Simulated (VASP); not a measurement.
Input of a VASP 6.6.1 run:

The input INCAR:

```
SYSTEM = Zr4MoS2
PREC = Accurate ; ENCUT = 400
EDIFF = 1E-6 ; ISMEAR = 1
SIGMA = 0.1 ; LREAL = .False.
LASPH = .True. ; NELM = 120
ALGO = Normal ; ISIF = 2
LWAVE = .False. ; LCHARG = .False.
LDIPOL = .True. ; IDIPOL = 3
DIPOL = 0.5 0.5 0.503 ; GGA = PS
IVDW = 13 ; NBANDS = 46
GGA_COMPAT = .False. ; NELMDL = -8
```

The input KPOINTS:

```
regular mesh
0
Gamma
  8 8 1
  0 0 0
```

File POSCAR:

```
Zr4MoS2
1.0
    3.1251708047      0.0000000000      0.0000000000
   -1.5625854024      2.7064773081      0.0000000000
    0.0000000000      0.0000000000     27.6569137865
Zr S Mo
4 2 1
Direct
    0.6666666667      0.3333333333      0.2531012699
    0.3333333333      0.6666666667      0.3415862356
    0.6666666667      0.3333333333      0.4367114743
    0.3333333333      0.6666666667      0.5294291168
    0.6666666667      0.3333333333      0.5938731420
    0.6666666667      0.3333333333      0.7101900407
    0.3333333333      0.6666666667      0.6542691504
```

Potentials or basis: VASP PAW PBE potentials, release 64 (Zr_sv, S, Mo_sv).

The run is started by

```sh
$ cat potpaw_PBE.64/Zr_sv/POTCAR potpaw_PBE.64/S/POTCAR potpaw_PBE.64/Mo_sv/POTCAR > POTCAR
$ mpirun -np 1 vasp_std > vasp.out
```

(1) What does it give for the dispersion energy per atom?

(2) What does it give for the largest force?

Results:

(1) -0.165 eV.

(2) 0.061 eV/Å.

Caveat: the PAW data sets were made with another functional, which shifts forces and pressure a little.

Timing: the PBEsol+D4 single point behind this (7 atoms in its input) took 4.6 min on one MPI rank of Intel Xeon 8481C. The host was shared with other jobs.
